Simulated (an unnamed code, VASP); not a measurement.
**One calculation of BiRu, two programs**

```
Ru Bi
1.0
     0.00000    2.82876    2.82876
     2.82876    0.00000    2.82876
     2.82876    2.82876    0.00000
Ru Bi
1 1
Direct
  0.00000 0.00000 0.00000
  0.50000 0.50000 0.50000
```

Alike in both runs: task single point; functional LDA; k mesh 8 × 8 × 8; no spin polarisation.

```csv
,VASP,unnamed code
version,VASP 6.6.1,unnamed code
potentials or method,"VASP PAW LDA potentials, release 64 (Ru_pv, Bi_d), cutoff 500 eV",PAW plane waves
occupations,"fermi-dirac, width 0.1 eV",fermi-dirac
valence electrons in the cell,29,31
```

```csv
,VASP,unnamed code,unnamed code less VASP
gap on the k mesh at the Fermi level (eV),none,none,-
pressure (GPa),-12.5,-12.7,-0.20
```

LDA's correlation is that of Perdew and Zunger in VASP and of Perdew and Wang (1992) in the unnamed code. A gap of «none» marks a metal or a gap that the smearing closes. VASP's potentials hold 29 valence electrons a cell and the unnamed code's 31, so a difference there can come from the potentials and not from the codes.

Spin-orbit coupling is off throughout.

Cost of the runs:

|  | VASP | unnamed code |
| --- | --- | --- |
| wall time | not given | 1.4 s |
| run on | 1 core | 1 thread |
| processor | Intel Xeon Platinum 8259CL (Skylake/Cascade Lake) | Arm Neoverse V2 |
| launch command | `mpirun -np 1 vasp_std > vasp.out` | `dft run input.yaml --threads 1 --pin off --max-ram 2560MiB --backend cpu --events-out ev --progress --plain --runs-dir out` |

Each run was timed once on a host shared with other jobs, which can slow it. A run may also have computed things that aren't shown. The unnamed code was a development build. These times show the scale of the cost.
